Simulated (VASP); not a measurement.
# NbSiAu (P1) in VASP: single point with PBE

Aim: the single point of NbSiAu with PBE.

Everything below comes from runs of VASP 6.6.1. Logs are shortened: lines on timing, memory, paths and dates and some standing lists are left out, and cuts for length are marked.

### 1 The cell of the first run

The typed cell holds 12 atoms: a = 6.712 Å, b = 3.945 Å, c = 7.589 Å, α = 88.97°, β = 89.65°, γ = 90.11°.

### 2 Single point, PBE

INCAR reads:

```
PREC = Accurate ; ENCUT = 520
EDIFF = 1E-7 ; ISMEAR = -1
SIGMA = 0.1 ; LREAL = False
LASPH = True ; NELM = 100
ALGO = Fast ; ISIF = 2
LWAVE = False ; LCHARG = False
GGA = PE ; NBANDS = 68
```

KPOINTS reads:

```
Automatic mesh
0
Gamma
  3 5 3
```

POSCAR reads:

```
NbSiAu
1.0
    6.7122030000     -0.0066570000      0.0206730000
   -0.0039080000      3.9446000000      0.0350990000
    0.0236140000      0.0682940000      7.5887120000
Au Si Nb
4 4 4
Direct
    0.1683430000      0.2463920000      0.5867210000
    0.3659070000      0.7606920000      0.0642820000
    0.6237090000      0.2372550000      0.9321920000
    0.8452680000      0.7199820000      0.4212150000
    0.7658920000      0.2676630000      0.6226790000
    0.7617060000      0.7262130000      0.1364210000
    0.2714660000      0.2508830000      0.8726910000
    0.2191670000      0.7193630000      0.3735280000
    0.0396090000      0.2433190000      0.1608140000
    0.4715960000      0.7233570000      0.6493120000
    0.5158720000      0.2720620000      0.3217400000
    0.9881060000      0.7995070000      0.8285160000
```

Potentials or basis: VASP PAW PBE potentials, release 64 (Au, Si, Nb_sv).

The run is started by

```bash
> cat potpaw_PBE.64/Au/POTCAR potpaw_PBE.64/Si/POTCAR potpaw_PBE.64/Nb_sv/POTCAR > POTCAR
> mpirun -np 1 vasp_std > vasp.out
```

OUTCAR:

```text
PREC = Accurate
   ENCUT = 520
   EDIFF = 1E-7
   ISMEAR = -1
   LREAL = False
   LASPH = True
   NELM = 100
   ISIF = 2
   GGA = PE

 ion  position               nearest neighbor table
   1  0.168  0.246  0.587-   7 2.28   8 2.47   8 2.68   5 2.72  12 2.79  10 2.82  10 2.94  11 3.07
                            12 3.12   4 3.12   4 3.27
   2  0.366  0.761  0.064-   7 2.48   8 2.54   7 2.58   6 2.72   3 2.73   3 2.89  11 2.91   9 3.00
                            11 3.01   9 3.07  12 3.12  10 3.23
   3  0.624  0.237  0.932-   7 2.41   5 2.53   6 2.66   6 2.69   2 2.73   2 2.89  10 3.04  11 3.04
                            12 3.10  10 3.15   9 3.30
   4  0.845  0.720  0.421-   6 2.24   5 2.39   8 2.53   5 2.72  11 2.94  10 3.04   9 3.04   9 3.11
                             1 3.12  11 3.19  12 3.26   1 3.27
   5  0.766  0.268  0.623-   4 2.39   3 2.53  10 2.68   1 2.72   4 2.72  12 2.83  11 2.84  10 2.92
                            12 3.03
   6  0.762  0.726  0.136-   4 2.24   3 2.66   9 2.67   3 2.69   2 2.72   9 2.77  11 2.79  12 2.79
                            11 3.07
   7  0.271  0.251  0.873-   1 2.28   3 2.41   2 2.48   2 2.58  12 2.63   9 2.68  10 2.83  12 2.90
                            10 3.02
   8  0.219  0.719  0.374-   1 2.47   4 2.53   2 2.54   1 2.68  11 2.70  10 2.70   9 2.78   9 2.87
                            11 2.97
   9  0.040  0.243  0.161-   6 2.67   7 2.68   6 2.77   8 2.78   8 2.87   2 3.00   4 3.04   2 3.07
                             4 3.11   3 3.30
  10  0.472  0.723  0.649-   5 2.68   8 2.70   1 2.82   7 2.83   5 2.92   1 2.94   7 3.02   3 3.04
                             4 3.04   3 3.15   2 3.23
  11  0.516  0.272  0.322-   8 2.70   6 2.79   5 2.84   2 2.91   4 2.94   8 2.97   2 3.01   3 3.04
                             1 3.07   6 3.07   4 3.19
  12  0.988  0.800  0.829-   7 2.63   6 2.79   1 2.79   5 2.83   7 2.90   5 3.03   3 3.10   2 3.12
                             1 3.12   4 3.26

  LATTYP: Found a triclinic cell.
 ALAT       =     8.4902046512
 B/A-ratio  =     0.4646246174
 C/A-ratio  =     0.7905861416
 COS(alpha) =     0.0019550036
 COS(beta)  =     0.0064345457
 COS(gamma) =     0.4486309600

  Lattice vectors:

 A1 = (   0.0275220000,  -3.8763060000,   7.5536130000)
 A2 = (   0.0039080000,  -3.9446000000,  -0.0350990000)
 A3 = (   6.7122030000,  -0.0066570000,   0.0206730000)

Analysis of symmetry for initial positions (statically):
=====================================================================
 Subroutine PRICEL returns:
 Original cell was already a primitive cell.

 Routine SETGRP: Setting up the symmetry group for a
 triclinic supercell.

 Subroutine GETGRP returns: Found  1 space group operations
 (whereof  1 operations were pure point group operations)
 out of a pool of  2 trial point group operations.

The static configuration has the point symmetry C_1 .

Analysis of symmetry for dynamics (positions and initial velocities):
=====================================================================
 Subroutine PRICEL returns:
 Original cell was already a primitive cell.

 Routine SETGRP: Setting up the symmetry group for a
 triclinic supercell.

 Subroutine GETGRP returns: Found  1 space group operations
 (whereof  1 operations were pure point group operations)
 out of a pool of  2 trial point group operations.

The dynamic configuration has the point symmetry C_1 .

 Subroutine INISYM returns: Found  1 space group operations
 (whereof  1 operations are pure point group operations),
 and found     1 'primitive' translations

----------------------------------------------------------------------------------------

                                     Primitive cell

  volume of cell :     200.9078

  direct lattice vectors                    reciprocal lattice vectors
     6.712203000 -0.006657000  0.020673000     0.148983966  0.000151739 -0.000464963
    -0.003908000  3.944600000  0.035099000     0.000258476  0.253531694 -0.002282442
     0.023614000  0.068294000  7.588712000    -0.000407054 -0.001173038  0.131786491

  length of vectors
     6.712238137  3.944758088  7.589056036     0.148984769  0.253542100  0.131792340

  position of ions in fractional coordinates (direct lattice)
     0.168343000  0.246392000  0.586721000
[... 33 lines left out ...]
 generate k-points for:    3    5    3

 Generating k-lattice:

  Cartesian coordinates                     Fractional coordinates (reciprocal lattice)
     0.049661322  0.000050580 -0.000154988     0.333333333  0.000000000  0.000000000
     0.000051695  0.050706339 -0.000456488    -0.000000000  0.200000000  0.000000000
    -0.000135685 -0.000391013  0.043928830    -0.000000000  0.000000000  0.333333333

  Length of vectors
     0.049661590  0.050708420  0.043930780

  Shift w.r.t. Gamma in fractional coordinates (k-lattice)
     0.000000000  0.000000000  0.000000000

 Subroutine IBZKPT returns following result:
 ===========================================

 Found     23 irreducible k-points:

 Following reciprocal coordinates:
            Coordinates               Weight
  0.000000  0.000000  0.000000      1.000000
  0.333333 -0.000000  0.000000      2.000000
 -0.000000  0.200000  0.000000      2.000000
  0.333333  0.200000  0.000000      2.000000
 -0.333333  0.200000  0.000000      2.000000
 -0.000000  0.400000  0.000000      2.000000
[... 15 lines left out ...]
  0.333333 -0.200000  0.333333      2.000000
 -0.333333 -0.200000  0.333333      2.000000
   k-points           NKPTS =     23   k-points in BZ     NKDIM =     23   number of bands    NBANDS=     68
   number of dos      NEDOS =    301   number of ions     NIONS =     12
   total plane-waves  NPLWV =  84000
   dimension x,y,z NGX =    50 NGY =   30 NGZ =   56
   dimension x,y,z NGXF=   100 NGYF=   60 NGZF=  112
   ions per type =               4   4   4
   NGX,Y,Z   is equivalent  to a cutoff of  12.38, 12.64, 12.27 a.u.
   NGXF,Y,Z  is equivalent  to a cutoff of  24.77, 25.29, 24.53 a.u.
 SYSTEM =  unknown system
   PREC   = accura    normal or accurate (medium, high low for compatibility)
   ISTART =      0    job   : 0-new  1-cont  2-samecut
   ICHARG =      2    charge: 1-file 2-atom 10-const
   ISPIN  =      1    spin polarized calculation?
   LNONCOLLINEAR =      F non collinear calculations
   LSORBIT =      F    spin-orbit coupling
   LASPH  =      T    aspherical Exc in radial PAW
   ENCUT  =  520.0 eV  38.22 Ry    6.18 a.u.  12.48  7.33 14.11*2*pi/ulx,y,z
   NELM   =    100;   NELMIN=  2; NELMDL= -5     # of ELM steps
   EDIFF  = 0.1E-06   stopping-criterion for ELM
   LREAL  =      F    real-space projection
   EDIFFG = 0.1E-05   stopping-criterion for IOM
   NSW    =      0    number of steps for IOM
   IBRION =     -1    ionic relax: 0-MD 1-quasi-New 2-CG
   NFREE  =      0    steps in history (QN), initial steepest desc. (CG)
   ISIF   =      2    stress and relaxation
   ISYM   =      2    0-nonsym 1-usesym 2-fastsym
   POTIM  = 0.5000    time-step for ionic-motion
   TEBEG  =    0.0;   TEEND  =   0.0 temperature during run
   PSTRESS=    0.0 pullay stress
   NELECT =     112.0000    total number of electrons
   NUPDOWN=      -1.0000    fix difference up-down
   EMIN   =  10.00;   EMAX   =-10.00  energy-range for DOS
   EFERMI =   0.00;   METHOD = LEGACY
   ISMEAR =    -1;   SIGMA  =   0.10  broadening in eV -4-tet -1-fermi 0-gaus
   EFERMI_NEDOS =   21; number of points for ismear=-14 and -15
   IALGO  =     68    algorithm
   IMIX   =      4    mixing-type and parameters
     AMIX     =   0.40;   BMIX     =  1.00
     AMIX_MAG =   1.60;   BMIX_MAG =  1.00
  volume/ion in A,a.u.               =      16.74       112.98
  Fermi-wavevector in a.u.,A,eV,Ry     =   1.347355  2.546131 24.699534  1.815365
  Thomas-Fermi vector in A             =   2.475112
   LORBIT       =      0    0 simple, 1 ext, 2 COOP (PROOUT), +10 PAW based schemes
   GGA     = PE    functional components
   LHFCALC =     F    Hartree Fock is set to
   AEXX    =    0.0000 exact exchange contribution
   IVDW    =     0    specifies the selected vdW correction
   LEPSILON=     F    determine dielectric tensor
   LRPA    =     F    only Hartree local field effects (RPA)
 non-spin polarized calculation
 RMM-DIIS sequential band-by-band and
  energy-cutoff  :      520.00
  volume of cell :      200.91
 maximum number of plane-waves:      5431
 NGX is ok and might be reduce to    50
   NGX = 25   NGY = 15   NGZ = 29

 number of electron     111.9999998 magnetization

 Free energy of the ion-electron system (eV)
  ---------------------------------------------------
  ext. energy  EPLUGINS =         0.00000000
  ---------------------------------------------------
  free energy    TOTEN  =       -77.48385466 eV

  energy without entropy =      -77.29543895  energy(sigma->0) =      -77.38964681

 E-fermi :  10.8550     XC(G=0): -12.0872

 val. band max:       10.8495543167   @ k =  -0.0000   0.2000   0.0000
 cond. band min:      10.8847083674   @ k =   0.3333  -0.2000   0.3333
 fundamental gap:      0.0351540507
 Fermi energy:        10.8549766335

 k-point     1 :       0.0000    0.0000    0.0000
  band No.  band energies     occupation
      1     -44.6588      2.00000
      2     -44.6469      2.00000
      3     -44.5674      2.00000
      4     -44.5501      2.00000
      5     -20.7905      2.00000
      6     -20.7825      2.00000
[... 1622 lines left out ...]
     67      13.3230      0.00000
     68      13.7717      0.00000

------------------------ aborting loop because EDIFF is reached ----------------------------------------

  FORCE on cell =-STRESS in cart. coord.  units (eV):
  Direction    XX          YY          ZZ          XY          YZ          ZX
  --------------------------------------------------------------------------------------
  -------------------------------------------------------------------------------------
  Total       -4.4490028     -3.4226225      6.0874656      1.8049108     -4.2628071      1.1746781
  in kB      -35.4794214    -27.2943555     48.5456558     14.3936053    -33.9945685      9.3676945
  external PRESSURE =      -4.7427071 kB  Pullay stress =       0.0000000 kB

 VOLUME and BASIS-vectors are now :
 -----------------------------------------------------------------------------
  energy-cutoff  :      520.00
  volume of cell :      200.91
      direct lattice vectors                 reciprocal lattice vectors
     6.712203000 -0.006657000  0.020673000     0.148983966  0.000151739 -0.000464963
    -0.003908000  3.944600000  0.035099000     0.000258476  0.253531694 -0.002282442
     0.023614000  0.068294000  7.588712000    -0.000407054 -0.001173038  0.131786491

 POSITION                                       TOTAL-FORCE (eV/Angst)
 -----------------------------------------------------------------------------------
      1.14284      1.01087      4.46458        -0.551212     -0.415645     -2.058617
      2.45459      3.00258      0.52208        -0.955226     -0.605160      0.386244
      4.20755      0.99539      7.09536         2.201713      0.301081     -0.464161
      5.68074      2.86318      3.23922         0.223956      1.372511      1.781071
      5.15448      1.09325      4.75056        -0.262663     -1.302885      0.567696
      5.11311      2.86887      1.07650        -1.002925      0.522830     -2.808110
      1.84176      1.04743      6.63702        -0.414745      0.784973      1.174389
      1.47710      2.86165      2.86438         0.912848      0.990595     -0.238370
      0.26871      0.97052      1.22973        -0.403833     -0.199803     -0.335170
      3.17795      2.89456      4.96258         0.855438      0.947618     -0.170273
      3.46917      1.09171      2.46181         0.032997     -0.935541      1.323883
      6.64881      3.20374      6.33586        -0.636347     -1.460575      0.841421
 -----------------------------------------------------------------------------------
    total drift:                               -0.000026      0.000678     -0.001050

  FREE ENERGIE OF THE ION-ELECTRON SYSTEM (eV)
  ---------------------------------------------------
  free  energy   TOTEN  =       -77.4838546590 eV

  energy  without entropy=      -77.2954389512  energy(sigma->0) =      -77.38964681
```

Wall time 23 min (1 thread of Intel Xeon Platinum 8488C (Sapphire Rapids), shared host); peak memory 0.45 GiB.

Results:

```yaml
Free_energy: -77.4839 eV
Pressure: -0.5 GPa
Largest_force: 3.027 eV/Å
Band_gap_on_the_k_mesh: zero (bands 56 and 57 overlap by 0.20 eV)
```

Forces in eV/Å, atoms in the order of the input:
```
Au  -0.551 -0.416 -2.059
Au  -0.955 -0.605  0.386
Au   2.202  0.301 -0.464
Au   0.224  1.373  1.781
Si  -0.263 -1.303  0.568
Si  -1.003  0.523 -2.808
Si  -0.415  0.785  1.174
Si   0.913  0.991 -0.238
Nb  -0.404 -0.200 -0.335
Nb   0.855  0.948 -0.170
Nb   0.033 -0.936  1.324
Nb  -0.636 -1.461  0.841
```

Caveat: spin-orbit coupling is left out, which moves the levels of the heavy elements; forces of over 1 eV/Å act on the atoms, so gaps and moduli don't describe the material at rest.
